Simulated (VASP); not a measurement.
A run of VASP 6.6.1:

File INCAR:

```
  PREC = Accurate
  ENCUT = 520
  EDIFF = 1E-6
  ISMEAR = 0
  SIGMA = 0.1
  LREAL = F
  LASPH = T
  NELM = 150
  ALGO = Normal
  ISIF = 2
  LWAVE = F
  LCHARG = T
  ISPIN = 2
  MAGMOM = 0.13 0.13 0.13 4.2
  LORBIT = 11
  LMAXMIX = 4
  GGA = PE
  LELF = T
  LVHAR = T
  NBANDS = 32
```

KPOINTS

```
regular mesh
0
Gamma
  4 4 4
```

The input POSCAR:

```
Cs3V
1.0
    6.4603664313      0.0000000000      0.0000000000
    0.0000000000      6.4603664313      0.0000000000
    0.0000000000      0.0000000000      6.4603664313
Cs V
3 1
Direct
    0.0000000000      0.5000000000      0.5000000000
    0.5000000000      0.0000000000      0.5000000000
    0.5000000000      0.5000000000      0.0000000000
    0.0000000000      0.0000000000      0.0000000000
```

Potentials or basis: VASP PAW PBE potentials, release 64 (Cs_sv, V_sv).

Command:

```bash
$ cat potpaw_PBE.64/Cs_sv/POTCAR potpaw_PBE.64/V_sv/POTCAR > POTCAR
$ mpirun -np 1 vasp_std > vasp.out
```

Hardware: 1 thread of Intel(R) Xeon(R) 6975P-C (Granite Rapids), on a shared host.

Q: How long does it take, and how much memory?

A: It took 100 s on 1 thread of Intel(R) Xeon(R) 6975P-C (Granite Rapids) (shared host), peak memory 0.46 GiB. Counts: scf iterations 17, k points 10.
